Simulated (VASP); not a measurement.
# C (Fm-3m) in VASP: further runs

Runs on C. Level: PBE. Tasks: relaxation of cell and atoms, single point.

Everything below comes from runs of VASP 6.6.1. Logs are shortened: lines on timing, memory, paths and dates and some standing lists are left out, and cuts for length are marked.

**1. The cell of the first run**

The structure is cubic, space group Fm-3m (No. 225). The conventional cell has a = 2.962 Å, b = 2.962 Å, c = 2.962 Å, α = 90.00°, β = 90.00°, γ = 90.00°. Within 2.8 Å of C (site symmetry m-3m) lie 12 C at 2.09 Å.

**2. Relaxation of cell and atoms, PBE**

Contents of INCAR:

```
SYSTEM = C
PREC = Accurate
ENCUT = 600
EDIFF = 1E-7
ISMEAR = -1
SIGMA = 0.05
LREAL = .False.
LASPH = .True.
NELM = 120
ALGO = Normal
ISIF = 3
LWAVE = .False.
LCHARG = .False.
GGA = PE
IBRION = 2
NSW = 60
EDIFFG = -0.005
GGA_COMPAT = .False.
NELMIN = 4
```

Contents of KPOINTS:

```
regular mesh
0
Gamma
  25 25 25
  0 0 0
```

Contents of POSCAR:

```
C
1.0
    0.0000000000      1.4812480342      1.4812480342
    1.4812480342      0.0000000000      1.4812480342
    1.4812480342      1.4812480342      0.0000000000
C
1
Direct
    0.0000000000      0.0000000000      0.0000000000
```

Potentials or basis: VASP PAW PBE potentials, release 64 (C).

The run is started by

```console
$ cat potpaw_PBE.64/C/POTCAR > POTCAR
$ mpirun -np 1 vasp_std > vasp.out
```

OUTCAR:

```text
SYSTEM = C
   PREC = Accurate
   ENCUT = 600
   EDIFF = 1E-7
   ISMEAR = -1
   LREAL = .False.
   LASPH = .True.
   NELM = 120
   ISIF = 3
   GGA = PE
   IBRION = 2
   NSW = 60
   EDIFFG = -0.005
   NELMIN = 4

 ion  position               nearest neighbor table
   1  0.000  0.000  0.000-

  LATTYP: Found a face centered cubic cell.
 ALAT       =     2.9624960684

  Lattice vectors:

 A1 = (   0.0000000000,   1.4812480342,   1.4812480342)
 A2 = (   1.4812480342,   0.0000000000,   1.4812480342)
 A3 = (   1.4812480342,   1.4812480342,   0.0000000000)

Analysis of symmetry for initial positions (statically):
=====================================================================
 Subroutine PRICEL returns:
 Original cell was already a primitive cell.

 Routine SETGRP: Setting up the symmetry group for a
 face centered cubic supercell.

 Subroutine GETGRP returns: Found 48 space group operations
 (whereof 48 operations were pure point group operations)
 out of a pool of 48 trial point group operations.

The static configuration has the point symmetry O_h .

Analysis of symmetry for dynamics (positions and initial velocities):
=====================================================================
 Subroutine PRICEL returns:
 Original cell was already a primitive cell.

 Routine SETGRP: Setting up the symmetry group for a
 face centered cubic supercell.

 Subroutine GETGRP returns: Found 48 space group operations
 (whereof 48 operations were pure point group operations)
 out of a pool of 48 trial point group operations.

The dynamic configuration has the point symmetry O_h .

 Subroutine INISYM returns: Found 48 space group operations
 (whereof 48 operations are pure point group operations),
 and found     1 'primitive' translations

----------------------------------------------------------------------------------------

                                     Primitive cell

  volume of cell :       6.5000

  direct lattice vectors                    reciprocal lattice vectors
     0.000000000  1.481248034  1.481248034    -0.337553191  0.337553191  0.337553191
     1.481248034  0.000000000  1.481248034     0.337553191 -0.337553191  0.337553191
     1.481248034  1.481248034  0.000000000     0.337553191  0.337553191 -0.337553191

  length of vectors
     2.094801059  2.094801059  2.094801059     0.584659276  0.584659276  0.584659276

  position of ions in fractional coordinates (direct lattice)
     0.000000000  0.000000000  0.000000000

  ion indices of the primitive-cell ions
   primitive index   ion index
                 1           1

----------------------------------------------------------------------------------------

 KPOINTS: regular mesh

Automatic generation of k-mesh.
 Grid dimensions read from file:
 generate k-points for:   25   25   25

 Generating k-lattice:

  Cartesian coordinates                     Fractional coordinates (reciprocal lattice)
    -0.013502128  0.013502128  0.013502128     0.040000000  0.000000000  0.000000000
     0.013502128 -0.013502128  0.013502128     0.000000000  0.040000000  0.000000000
     0.013502128  0.013502128 -0.013502128     0.000000000  0.000000000  0.040000000

  Length of vectors
     0.023386371  0.023386371  0.023386371

  Shift w.r.t. Gamma in fractional coordinates (k-lattice)
     0.000000000  0.000000000  0.000000000

 Subroutine IBZKPT returns following result:
 ===========================================

 Found    455 irreducible k-points:

 Following reciprocal coordinates:
            Coordinates               Weight
  0.000000  0.000000  0.000000      1.000000
  0.040000  0.000000  0.000000      8.000000
  0.080000  0.000000  0.000000      8.000000
  0.120000  0.000000  0.000000      8.000000
  0.160000  0.000000  0.000000      8.000000
  0.200000  0.000000  0.000000      8.000000
[... 16 lines left out ...]
  0.400000  0.040000  0.000000     24.000000
  0.440000  0.040000  0.000000     24.000000
 [... further k-points ...]
   k-points           NKPTS =    455   k-points in BZ     NKDIM =    455   number of bands    NBANDS=      6
   number of dos      NEDOS =    301   number of ions     NIONS =      1
   total plane-waves  NPLWV =   5832
   dimension x,y,z NGX =    18 NGY =   18 NGZ =   18
   dimension x,y,z NGXF=    36 NGYF=   36 NGZF=   36
   ions per type =               1
   NGX,Y,Z   is equivalent  to a cutoff of  14.29, 14.29, 14.29 a.u.
   NGXF,Y,Z  is equivalent  to a cutoff of  28.57, 28.57, 28.57 a.u.
 SYSTEM =  C
   PREC   = accura    normal or accurate (medium, high low for compatibility)
   ISTART =      0    job   : 0-new  1-cont  2-samecut
   ICHARG =      2    charge: 1-file 2-atom 10-const
   ISPIN  =      1    spin polarized calculation?
   LNONCOLLINEAR =      F non collinear calculations
   LSORBIT =      F    spin-orbit coupling
   LASPH  =      T    aspherical Exc in radial PAW
   ENCUT  =  600.0 eV  44.10 Ry    6.64 a.u.   4.18  4.18  4.18*2*pi/ulx,y,z
   NELM   =    120;   NELMIN=  4; NELMDL= -5     # of ELM steps
   EDIFF  = 0.1E-06   stopping-criterion for ELM
   LREAL  =      F    real-space projection
   EDIFFG = -.5E-02   stopping-criterion for IOM
   NSW    =     60    number of steps for IOM
   IBRION =      2    ionic relax: 0-MD 1-quasi-New 2-CG
   NFREE  =      1    steps in history (QN), initial steepest desc. (CG)
   ISIF   =      3    stress and relaxation
   ISYM   =      2    0-nonsym 1-usesym 2-fastsym
   POTIM  = 0.5000    time-step for ionic-motion
   TEBEG  =    0.0;   TEEND  =   0.0 temperature during run
   PSTRESS=    0.0 pullay stress
   NELECT =       4.0000    total number of electrons
   NUPDOWN=      -1.0000    fix difference up-down
   EMIN   =  10.00;   EMAX   =-10.00  energy-range for DOS
   EFERMI =   0.00;   METHOD = LEGACY
   ISMEAR =    -1;   SIGMA  =   0.05  broadening in eV -4-tet -1-fermi 0-gaus
   EFERMI_NEDOS =   21; number of points for ismear=-14 and -15
   IALGO  =     38    algorithm
   IMIX   =      4    mixing-type and parameters
     AMIX     =   0.40;   BMIX     =  1.00
     AMIX_MAG =   1.60;   BMIX_MAG =  1.00
  volume/ion in A,a.u.               =       6.50        43.86
  Fermi-wavevector in a.u.,A,eV,Ry     =   1.392485  2.631414 26.381875  1.939013
  Thomas-Fermi vector in A             =   2.516223
   LORBIT       =      0    0 simple, 1 ext, 2 COOP (PROOUT), +10 PAW based schemes
   GGA     = PE    functional components
   LHFCALC =     F    Hartree Fock is set to
   AEXX    =    0.0000 exact exchange contribution
   IVDW    =     0    specifies the selected vdW correction
   LEPSILON=     F    determine dielectric tensor
   LRPA    =     F    only Hartree local field effects (RPA)
 conjugate gradient relaxation of ions
 non-spin polarized calculation
  energy-cutoff  :      600.00
  volume of cell :        6.50
 maximum number of plane-waves:       229
 NGX is ok and might be reduce to    18

--------------------------------------- Ionic step        1  -------------------------------------------

 number of electron       4.0000000 magnetization

 Free energy of the ion-electron system (eV)
  ---------------------------------------------------
  ext. energy  EPLUGINS =         0.00000000
  ---------------------------------------------------
  free energy    TOTEN  =        -4.61323106 eV

  energy without entropy =       -4.61042808  energy(sigma->0) =       -4.61182957

------------------------ aborting loop because EDIFF is reached ----------------------------------------

  FORCE on cell =-STRESS in cart. coord.  units (eV):
  Direction    XX          YY          ZZ          XY          YZ          ZX
  --------------------------------------------------------------------------------------
  -------------------------------------------------------------------------------------
  Total        0.9026646      0.9026646      0.9026646     -0.0000000     -0.0000000     -0.0000000
  in kB      222.4967274    222.4967274    222.4967274     -0.0000000     -0.0000000     -0.0000000
  external PRESSURE =     222.4967274 kB  Pullay stress =       0.0000000 kB
[... 55 lines left out ...]
  energy  without entropy=       -4.6627515161  energy(sigma->0) =       -4.66419464

--------------------------------------- Ionic step        3  -------------------------------------------

 number of electron       4.0000000 magnetization

 Free energy of the ion-electron system (eV)
  ---------------------------------------------------
  ext. energy  EPLUGINS =         0.00000000
  ---------------------------------------------------
  free energy    TOTEN  =        -4.66584616 eV

  energy without entropy =       -4.66291925  energy(sigma->0) =       -4.66438271

 E-fermi :   7.6389     XC(G=0): -12.6731

 val. band max:        7.6350733161   @ k =  -0.2400   0.2800   0.0800
 cond. band min:       7.6416008744   @ k =   0.4800   0.3200   0.1600
 fundamental gap:      0.0065275583
 Fermi energy:         7.6389307765

 k-point     1 :       0.0000    0.0000    0.0000
  band No.  band energies     occupation
      1     -11.1445      2.00000
      2      15.5113      0.00000
      3      15.5113      0.00000
      4      15.5113      0.00000
      5      37.5397      0.00000
      6      37.5397      0.00000

 k-point     2 :       0.0400    0.0000    0.0000
  band No.  band energies     occupation
      1     -11.0806      2.00000
      2      15.3182      0.00000
      3      15.4783      0.00000
      4      15.4783      0.00000
      5      36.8139      0.00000
      6      37.6374      0.00000
[... 190 lines left out ...]
 k-point    24 :       0.4400    0.0400    0.0000
  band No.  band energies     occupation
      1      -3.9888      2.00000
      2       1.5305      2.00000
      3      13.6951      0.00000
      4      13.8089      0.00000
      5      32.1750      0.00000
      6      33.7280      0.00000

 [... further k-points ...]

------------------------ aborting loop because EDIFF is reached ----------------------------------------

  FORCE on cell =-STRESS in cart. coord.  units (eV):
  Direction    XX          YY          ZZ          XY          YZ          ZX
  --------------------------------------------------------------------------------------
  -------------------------------------------------------------------------------------
  Total        0.0042346      0.0042346      0.0042346     -0.0000000     -0.0000000      0.0000000
  in kB        0.9260815      0.9260815      0.9260815     -0.0000000     -0.0000000      0.0000000
  external PRESSURE =       0.9260815 kB  Pullay stress =       0.0000000 kB
[... 16 lines left out ...]
  FREE ENERGIE OF THE ION-ELECTRON SYSTEM (eV)
  ---------------------------------------------------
  free  energy   TOTEN  =        -4.6658461616 eV

  energy  without entropy=       -4.6629192535  energy(sigma->0) =       -4.66438271

 reached required accuracy - stopping structural energy minimisation
```

Run time: 29 s. Hardware: 1 thread of Intel Xeon 8481C, shared host; peak memory 0.13 GiB.

What came out:

* Free energy: -4.6658 eV
* Relaxed volume: 7.33 Å³/atom
* Relaxed cell: a = 2.180 Å, b = 2.180 Å, c = 2.180 Å, α = 60.00°, β = 60.00°, γ = 60.00°
* Space group after relaxing (to 0.1 Å): Fm-3m (No. 225)
* Energy gained by relaxing: 52.6 meV/atom
* Ionic steps: 3
* Pressure after relaxing: 0.1 GPa
* Band gap on the k mesh: zero (bands 2 and 3 overlap by 11.15 eV)

Step by step:
```tsv
step	energy change (eV)	largest force (eV/Å)	pressure (GPa)	volume (Å³)
1	0.0000	0.0000	22.25	6.50
2	-0.0524	0.0000	-1.18	7.39
3	-0.0526	0.0000	0.09	7.33
```

Final structure:
```
C
1.0
     0.00000    1.54152    1.54152
     1.54152    0.00000    1.54152
     1.54152    1.54152    0.00000
C
1
Cartesian
  0.0000 0.0000 0.0000
```

Levels at points of the mesh, in eV from the Fermi level:
```csv
k point,band 1,band 2,band 3,band 4,band 5
"(0.00, 0.00, 0.00)",-18.78,7.87,7.87,7.87,29.90
```

**3. Single point, PBE**

This run uses another cell than the first one, of 7.33 Å³/atom.

Contents of INCAR:

```
  ALGO = Normal
  EDIFF = 1E-6
  ENCUT = 600
  GGA = PE
  GGA_COMPAT = F
  ISIF = 2
  ISMEAR = -1
  LASPH = T
  LCHARG = F
  LREAL = F
  LWAVE = F
  NBANDS = 8
  NELM = 120
  PREC = Accurate
  SIGMA = 0.05
```

Contents of KPOINTS:

```
k-points
0
Gamma
  25 25 25
```

Contents of POSCAR:

```
C
1.0
    0.0000000000      1.5416174415      1.5416174415
    1.5416174415      0.0000000000      1.5416174415
    1.5416174415      1.5416174415      0.0000000000
C
1
Direct
    0.0000000000      0.0000000000      0.0000000000
```

Potentials or basis: VASP PAW PBE potentials, release 64 (C).

The run is started by

```console
$ cat potpaw_PBE.64/C/POTCAR > POTCAR
$ mpirun -np 1 vasp_std > vasp.out
```

OUTCAR:

```text
EDIFF = 1E-6
   ENCUT = 600
   GGA = PE
   ISIF = 2
   ISMEAR = -1
   LASPH = T
   LREAL = F
   NELM = 120
   PREC = Accurate

 ion  position               nearest neighbor table
   1  0.000  0.000  0.000-

  LATTYP: Found a face centered cubic cell.
 ALAT       =     3.0832348830

  Lattice vectors:

 A1 = (   0.0000000000,   1.5416174415,   1.5416174415)
 A2 = (   1.5416174415,   0.0000000000,   1.5416174415)
 A3 = (   1.5416174415,   1.5416174415,   0.0000000000)

[... 441 lines left out ...]
      8      37.6012      0.00000

 [... further k-points ...]

------------------------ aborting loop because EDIFF is reached ----------------------------------------

  FORCE on cell =-STRESS in cart. coord.  units (eV):
  Direction    XX          YY          ZZ          XY          YZ          ZX
  --------------------------------------------------------------------------------------
  -------------------------------------------------------------------------------------
  Total       -0.0023560     -0.0023560     -0.0023560     -0.0000000     -0.0000000     -0.0000000
  in kB       -0.5151401     -0.5151401     -0.5151401     -0.0000000     -0.0000000     -0.0000000
  external PRESSURE =      -0.5151401 kB  Pullay stress =       0.0000000 kB

 VOLUME and BASIS-vectors are now :
 -----------------------------------------------------------------------------
  energy-cutoff  :      600.00
  volume of cell :        7.33
      direct lattice vectors                 reciprocal lattice vectors
     0.000000000  1.541617441  1.541617441    -0.324334680  0.324334680  0.324334680
     1.541617441  0.000000000  1.541617441     0.324334680 -0.324334680  0.324334680
     1.541617441  1.541617441  0.000000000     0.324334680  0.324334680 -0.324334680

 POSITION                                       TOTAL-FORCE (eV/Angst)
 -----------------------------------------------------------------------------------
      0.00000      0.00000      0.00000         0.000000      0.000000      0.000000
 -----------------------------------------------------------------------------------
    total drift:                                0.000000     -0.000000      0.000000

  FREE ENERGIE OF THE ION-ELECTRON SYSTEM (eV)
  ---------------------------------------------------
  free  energy   TOTEN  =        -4.6669349458 eV

  energy  without entropy=       -4.6640096633  energy(sigma->0) =       -4.66547230
```

OSZICAR:

```text
N       E                     dE             d eps       ncg     rms          rms(c)
DAV:   1    -0.262587618143E+01   -0.26259E+01   -0.26658E+03  7696   0.546E+02
DAV:   2    -0.465920704157E+01   -0.20333E+01   -0.19132E+01  9720   0.322E+01
DAV:   3    -0.466699342240E+01   -0.77864E-02   -0.77789E-02  7856   0.220E+00
DAV:   4    -0.466699617594E+01   -0.27535E-05   -0.27539E-05 10616   0.406E-02
DAV:   5    -0.466699617734E+01   -0.14013E-08   -0.44900E-09  8112   0.286E-04    0.808E-01
DAV:   6    -0.466662558032E+01    0.37060E-03   -0.12610E-03  7600   0.202E-01    0.465E-01
DAV:   7    -0.466691109837E+01   -0.28552E-03   -0.19336E-03  7832   0.257E-01    0.375E-02
DAV:   8    -0.466693522956E+01   -0.24131E-04   -0.44992E-05  8056   0.521E-02    0.687E-03
DAV:   9    -0.466693494585E+01    0.28371E-06   -0.12918E-07  6720   0.324E-03
   1 F= -.46669349E+01 E0= -.46654723E+01  d E =-.292528E-02
```

stdout:

```text
POSCAR found type information on POSCAR C
 POSCAR found :  1 types and       1 ions
 scaLAPACK will be used
 LDA part: xc-table for (Slater+PW92), standard interpolation
 POSCAR, INCAR and KPOINTS ok, starting setup
 FFT: planning ... GRIDC
 FFT: planning ... GRID_SOFT
 FFT: planning ... GRID
 WAVECAR not read
 entering main loop
```

Wall time 29 s (1 thread of Intel Xeon (Emerald Rapids), shared host); peak memory 0.13 GiB.

Results:

```yaml
Free_energy: -4.6669 eV
Pressure: -0.1 GPa
Band_gap_on_the_k_mesh: zero (bands 2 and 3 overlap by 11.14 eV)
```
